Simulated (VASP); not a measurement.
# CrNi3 (Fm-3m) in VASP: further runs

Runs on CrNi3. Level: LDA. Tasks: single point.

Program: VASP 6.6.1. These are calculated values, not measurements. Logs are shortened: lines on timing, memory, paths and dates and some standing lists are left out, and cuts for length are marked.

## 1. The cell of the first run

It takes space group Fm-3m (No. 225, cubic). Conventional cell: a = 5.636 Å, b = 5.636 Å, c = 5.636 Å, α = 90.00°, β = 90.00°, γ = 90.00°. Cr (site symmetry m-3m) has 14 Ni at 2.44 to 2.82 Å within 3.2 Å. Within 3.2 Å of Ni (site symmetry -43m) lie 4 Cr at 2.44 Å and 10 Ni at 2.44 to 2.82 Å. Ni (site symmetry m-3m) has 8 Ni at 2.44 Å and 6 Cr at 2.82 Å within 3.2 Å.

## 2. Single point, LDA, collinear spin, ferromagnetic start

File INCAR:

```
SYSTEM = CrNi3
  PREC = Accurate
  ENCUT = 520
  EDIFF = 1E-7
  ISMEAR = 1
  SIGMA = 0.15
  LREAL = .False.
  LASPH = .True.
  NELM = 150
  ALGO = Normal
  ISIF = 2
  LWAVE = .False.
  LCHARG = .False.
  ISPIN = 2
  MAGMOM = 3.9 2 2 2
  LORBIT = 11
  LMAXMIX = 4
  GGA = CA
  NBANDS = 33
```

File KPOINTS:

```
Automatic mesh
0
Gamma
  7 7 7
  0 0 0
```

File POSCAR:

```
CrNi3
1.0
    0.0000000000      2.8181120000      2.8181120000
    2.8181120000      0.0000000000      2.8181120000
    2.8181120000      2.8181120000      0.0000000000
Cr Ni
1 3
Direct
    0.0000000000      0.0000000000      0.0000000000
    0.7500000000      0.7500000000      0.7500000000
    0.2500000000      0.2500000000      0.2500000000
    0.5000000000      0.5000000000      0.5000000000
```

Potentials or basis: VASP PAW LDA potentials, release 64 (Cr_pv, Ni).

The run is started by

```sh
> cat potpaw_LDA.64/Cr_pv/POTCAR potpaw_LDA.64/Ni/POTCAR > POTCAR
> mpirun -np 1 vasp_std > vasp.out
```

OUTCAR:

```text
SYSTEM = CrNi3
   PREC = Accurate
   ENCUT = 520
   EDIFF = 1E-7
   ISMEAR = 1
   LREAL = .False.
   LASPH = .True.
   NELM = 150
   ISIF = 2
   ISPIN = 2
   LORBIT = 11
   GGA = CA

 ion  position               nearest neighbor table
   1  0.000  0.000  0.000-   2 2.44   3 2.44   2 2.44   2 2.44   2 2.44   3 2.44   3 2.44   3 2.44
                             4 2.82   4 2.82   4 2.82   4 2.82   4 2.82   4 2.82
   2  0.750  0.750  0.750-   1 2.44   4 2.44   4 2.44   4 2.44   4 2.44   1 2.44   1 2.44   1 2.44
                             3 2.82   3 2.82   3 2.82   3 2.82   3 2.82   3 2.82
   3  0.250  0.250  0.250-   1 2.44   4 2.44   1 2.44   1 2.44   1 2.44   4 2.44   4 2.44   4 2.44
                             2 2.82   2 2.82   2 2.82   2 2.82   2 2.82   2 2.82
   4  0.500  0.500  0.500-   2 2.44   3 2.44   3 2.44   3 2.44   3 2.44   2 2.44   2 2.44   2 2.44
                             1 2.82   1 2.82   1 2.82   1 2.82   1 2.82   1 2.82

  LATTYP: Found a face centered cubic cell.
 ALAT       =     5.6362240000

  Lattice vectors:

 A1 = (   0.0000000000,   2.8181120000,   2.8181120000)
 A2 = (   2.8181120000,   0.0000000000,   2.8181120000)
 A3 = (   2.8181120000,   2.8181120000,   0.0000000000)

Analysis of symmetry for initial positions (statically):
=====================================================================
 Subroutine PRICEL returns:
 Original cell was already a primitive cell.

 Routine SETGRP: Setting up the symmetry group for a
 face centered cubic supercell.

 Subroutine GETGRP returns: Found 48 space group operations
 (whereof 48 operations were pure point group operations)
 out of a pool of 48 trial point group operations.

The static configuration has the point symmetry O_h .

Analysis of symmetry for dynamics (positions and initial velocities):
=====================================================================
 Subroutine PRICEL returns:
 Original cell was already a primitive cell.

 Routine SETGRP: Setting up the symmetry group for a
 face centered cubic supercell.

 Subroutine GETGRP returns: Found 48 space group operations
 (whereof 48 operations were pure point group operations)
 out of a pool of 48 trial point group operations.

The dynamic configuration has the point symmetry O_h .

Analysis of structural, dynamic, and magnetic symmetry:
=====================================================================
 Subroutine PRICEL returns:
 Original cell was already a primitive cell.

 Routine SETGRP: Setting up the symmetry group for a
 face centered cubic supercell.

 Subroutine GETGRP returns: Found 48 space group operations
 (whereof 48 operations were pure point group operations)
 out of a pool of 48 trial point group operations.

The overall configuration has the point symmetry O_h .

 Subroutine INISYM returns: Found 48 space group operations
 (whereof 48 operations are pure point group operations),
 and found     1 'primitive' translations

----------------------------------------------------------------------------------------

                                     Primitive cell

  volume of cell :      44.7615

  direct lattice vectors                    reciprocal lattice vectors
     0.000000000  2.818112000  2.818112000    -0.177423750  0.177423750  0.177423750
     2.818112000  0.000000000  2.818112000     0.177423750 -0.177423750  0.177423750
     2.818112000  2.818112000  0.000000000     0.177423750  0.177423750 -0.177423750

  length of vectors
     3.985412211  3.985412211  3.985412211     0.307306950  0.307306950  0.307306950

  position of ions in fractional coordinates (direct lattice)
     0.000000000  0.000000000  0.000000000
     0.750000000  0.750000000  0.750000000
     0.250000000  0.250000000  0.250000000
     0.500000000  0.500000000  0.500000000

  ion indices of the primitive-cell ions
   primitive index   ion index
                 1           1
                 2           2
                 3           3
                 4           4

----------------------------------------------------------------------------------------

 KPOINTS: Automatic mesh

Automatic generation of k-mesh.
 Grid dimensions read from file:
 generate k-points for:    7    7    7

 Generating k-lattice:

  Cartesian coordinates                     Fractional coordinates (reciprocal lattice)
    -0.025346250  0.025346250  0.025346250     0.142857143  0.000000000  0.000000000
     0.025346250 -0.025346250  0.025346250     0.000000000  0.142857143  0.000000000
     0.025346250  0.025346250 -0.025346250     0.000000000  0.000000000  0.142857143

  Length of vectors
     0.043900993  0.043900993  0.043900993

  Shift w.r.t. Gamma in fractional coordinates (k-lattice)
     0.000000000  0.000000000  0.000000000

 Subroutine IBZKPT returns following result:
 ===========================================

 Found     20 irreducible k-points:

 Following reciprocal coordinates:
            Coordinates               Weight
  0.000000  0.000000  0.000000      1.000000
  0.142857  0.000000  0.000000      8.000000
  0.285714  0.000000  0.000000      8.000000
  0.428571  0.000000  0.000000      8.000000
  0.142857  0.142857  0.000000      6.000000
  0.285714  0.142857  0.000000     24.000000
[... 12 lines left out ...]
 -0.428571  0.428571  0.142857     24.000000
 -0.285714  0.428571  0.142857     24.000000
   k-points           NKPTS =     20   k-points in BZ     NKDIM =     20   number of bands    NBANDS=     33
   number of dos      NEDOS =    301   number of ions     NIONS =      4
   total plane-waves  NPLWV =  27000
   dimension x,y,z NGX =    30 NGY =   30 NGZ =   30
   dimension x,y,z NGXF=    60 NGYF=   60 NGZF=   60
   ions per type =               1   3
   NGX,Y,Z   is equivalent  to a cutoff of  12.51, 12.51, 12.51 a.u.
   NGXF,Y,Z  is equivalent  to a cutoff of  25.03, 25.03, 25.03 a.u.
 SYSTEM =  CrNi3
   PREC   = accura    normal or accurate (medium, high low for compatibility)
   ISTART =      0    job   : 0-new  1-cont  2-samecut
   ICHARG =      2    charge: 1-file 2-atom 10-const
   ISPIN  =      2    spin polarized calculation?
   LNONCOLLINEAR =      F non collinear calculations
   LSORBIT =      F    spin-orbit coupling
   LASPH  =      T    aspherical Exc in radial PAW
   ENCUT  =  520.0 eV  38.22 Ry    6.18 a.u.   7.41  7.41  7.41*2*pi/ulx,y,z
   NELM   =    150;   NELMIN=  2; NELMDL= -5     # of ELM steps
   EDIFF  = 0.1E-06   stopping-criterion for ELM
   LREAL  =      F    real-space projection
   EDIFFG = 0.1E-05   stopping-criterion for IOM
   NSW    =      0    number of steps for IOM
   IBRION =     -1    ionic relax: 0-MD 1-quasi-New 2-CG
   NFREE  =      0    steps in history (QN), initial steepest desc. (CG)
   ISIF   =      2    stress and relaxation
   ISYM   =      2    0-nonsym 1-usesym 2-fastsym
   POTIM  = 0.5000    time-step for ionic-motion
   TEBEG  =    0.0;   TEEND  =   0.0 temperature during run
   PSTRESS=    0.0 pullay stress
   NELECT =      42.0000    total number of electrons
   NUPDOWN=      -1.0000    fix difference up-down
   EMIN   =  10.00;   EMAX   =-10.00  energy-range for DOS
   EFERMI =   0.00;   METHOD = LEGACY
   ISMEAR =     1;   SIGMA  =   0.15  broadening in eV -4-tet -1-fermi 0-gaus
   EFERMI_NEDOS =   21; number of points for ismear=-14 and -15
   IALGO  =     38    algorithm
   IMIX   =      4    mixing-type and parameters
     AMIX     =   0.40;   BMIX     =  1.00
     AMIX_MAG =   1.60;   BMIX_MAG =  1.00
  volume/ion in A,a.u.               =      11.19        75.52
  Fermi-wavevector in a.u.,A,eV,Ry     =   1.602715  3.028693 34.949230  2.568696
  Thomas-Fermi vector in A             =   2.699492
   LORBIT       =     11    0 simple, 1 ext, 2 COOP (PROOUT), +10 PAW based schemes
   GGA     = CA    functional components
   LHFCALC =     F    Hartree Fock is set to
   AEXX    =    0.0000 exact exchange contribution
   IVDW    =     0    specifies the selected vdW correction
   LEPSILON=     F    determine dielectric tensor
   LRPA    =     F    only Hartree local field effects (RPA)
 spin polarized calculation
 Methfessel and Paxton  Order N= 1 SIGMA  =   0.15
  energy-cutoff  :      520.00
  volume of cell :       44.76
 maximum number of plane-waves:      1243
 NGX is ok and might be reduce to    30

 number of electron      42.0000006 magnetization       1.7060194

 Free energy of the ion-electron system (eV)
  ---------------------------------------------------
  ext. energy  EPLUGINS =         0.00000000
  ---------------------------------------------------
  free energy    TOTEN  =       -29.67965985 eV

  energy without entropy =      -29.68858582  energy(sigma->0) =      -29.68263517

 E-fermi :   9.4056     XC(G=0): -13.6403

 val. band max:        9.4044854049   @ k =  -0.2857   0.1429   0.0000
 cond. band min:       9.4185793133   @ k =   0.2857   0.1429   0.0000
 fundamental gap:      0.0140939083
 Fermi energy:         9.4056295160

 spin component 1

 k-point     1 :       0.0000    0.0000    0.0000
  band No.  band energies     occupation
      1     -34.0363      1.00000
      2     -34.0363      1.00000
      3     -34.0363      1.00000
      4       0.6321      1.00000
      5       5.0385      1.00000
      6       5.0385      1.00000
[... 25 lines left out ...]
     32      18.4023      0.00000
     33      19.2807      0.00000

 k-point     2 :       0.1429    0.0000    0.0000
  band No.  band energies     occupation
      1     -34.0374      1.00000
      2     -34.0364      1.00000
      3     -34.0364      1.00000
      4       0.9483      1.00000
      5       5.1614      1.00000
      6       5.1614      1.00000
[... 25 lines left out ...]
     32      19.1021      0.00000
     33      19.7445      0.00000
[... 610 lines left out ...]
     32      23.9760      0.00000
     33      24.7728      0.00000

 k-point    20 :      -0.2857    0.4286    0.1429
  band No.  band energies     occupation
      1     -34.0404      1.00000
      2     -34.0397      1.00000
      3     -34.0376      1.00000
      4       4.4104      1.00000
      5       4.8579      1.00000
      6       4.9040      1.00000
[... 25 lines left out ...]
     32      21.1106      0.00000
     33      24.7090      0.00000
 Fermi energy:         9.4056295160

 spin component 2

 k-point     1 :       0.0000    0.0000    0.0000
  band No.  band energies     occupation
      1     -32.9042      1.00000
      2     -32.9042      1.00000
      3     -32.9042      1.00000
      4       0.7561      1.00000
      5       5.3431      1.00000
      6       5.3431      1.00000
[... 25 lines left out ...]
     32      18.5176      0.00000
     33      19.5127      0.00000

 k-point     2 :       0.1429    0.0000    0.0000
  band No.  band energies     occupation
      1     -32.9054      1.00000
      2     -32.9043      1.00000
      3     -32.9043      1.00000
      4       1.0725      1.00000
      5       5.4664      1.00000
      6       5.4664      1.00000
[... 25 lines left out ...]
     32      19.2879      0.00000
     33      20.0277      0.00000
[... 610 lines left out ...]
     32      24.1789      0.00000
     33      24.8762      0.00000

 k-point    20 :      -0.2857    0.4286    0.1429
  band No.  band energies     occupation
      1     -32.9087      1.00000
      2     -32.9080      1.00000
      3     -32.9056      1.00000
      4       4.6001      1.00000
      5       5.0615      1.00000
      6       5.1413      1.00000
[... 25 lines left out ...]
     32      21.3517      0.00000
     33      24.8243      0.00000

------------------------ aborting loop because EDIFF is reached ----------------------------------------

  FORCE on cell =-STRESS in cart. coord.  units (eV):
  Direction    XX          YY          ZZ          XY          YZ          ZX
  --------------------------------------------------------------------------------------
  -------------------------------------------------------------------------------------
  Total       -4.8383380     -4.8383380     -4.8383380     -0.0000000     -0.0000000     -0.0000000
  in kB     -173.1817167   -173.1817167   -173.1817167     -0.0000000     -0.0000000     -0.0000000
  external PRESSURE =    -173.1817167 kB  Pullay stress =       0.0000000 kB

 VOLUME and BASIS-vectors are now :
 -----------------------------------------------------------------------------
  energy-cutoff  :      520.00
  volume of cell :       44.76
      direct lattice vectors                 reciprocal lattice vectors
     0.000000000  2.818112000  2.818112000    -0.177423750  0.177423750  0.177423750
     2.818112000  0.000000000  2.818112000     0.177423750 -0.177423750  0.177423750
     2.818112000  2.818112000  0.000000000     0.177423750  0.177423750 -0.177423750

 POSITION                                       TOTAL-FORCE (eV/Angst)
 -----------------------------------------------------------------------------------
      0.00000      0.00000      0.00000         0.000000      0.000000      0.000000
      4.22717      4.22717      4.22717        -0.000000      0.000000     -0.000000
      1.40906      1.40906      1.40906        -0.000000     -0.000000     -0.000000
      2.81811      2.81811      2.81811         0.000000      0.000000      0.000000
 -----------------------------------------------------------------------------------
    total drift:                                0.000000     -0.000000      0.000000

  FREE ENERGIE OF THE ION-ELECTRON SYSTEM (eV)
  ---------------------------------------------------
  free  energy   TOTEN  =       -29.6796598530 eV

  energy  without entropy=      -29.6885858170  energy(sigma->0) =      -29.68263517

 total charge

# of ion       s       p       d       tot
------------------------------------------
    1        0.372   6.322   4.096  10.790
    2        0.534   0.528   8.335   9.398
    3        0.534   0.528   8.335   9.398
    4        0.499   0.511   8.354   9.365
--------------------------------------------------
tot          1.939   7.890  29.120  38.950

 magnetization (x)

# of ion       s       p       d       tot
------------------------------------------
    1        0.007   0.018   1.178   1.203
    2        0.012   0.007   0.274   0.293
    3        0.012   0.007   0.274   0.293
    4       -0.012   0.006  -0.139  -0.145
--------------------------------------------------
tot          0.020   0.038   1.586   1.643
```

It took 2.4 min on 1 thread of Oxide Virtual Turin-like, shared host; peak memory 0.15 GiB.

What came out:

* Free energy: -29.6797 eV
* Pressure: -17.3 GPa
* Net moment: 1.71 μB per cell
* Site moments: Cr +1.20; Ni +0.29, -0.14 (each value once) μB
* Valence electrons inside the program's atomic spheres: Cr 10.79; Ni 9.40, 9.37 (each value once)

Levels at points of the mesh, in eV from the Fermi level:
Spin up:
```csv
k point,band 19,band 20,band 21,band 22,band 23,band 24,band 25,band 26
"(0.00, 0.00, 0.00)",-0.80,0.34,0.34,0.34,0.34,0.34,4.35,8.06
```
Spin down:
| k point | band 18 | band 19 | band 20 | band 21 | band 22 | band 23 |
| --- | --- | --- | --- | --- | --- | --- |
| (0.00, 0.00, 0.00) | -0.62 | -0.62 | 0.75 | 0.75 | 0.75 | 1.25 |

Caveat: the cell stands under tension; an empty level that is flat over the whole mesh can mark a ghost state of the potentials, or a narrow d or f band.

(Part 1 of 2 ends here.)
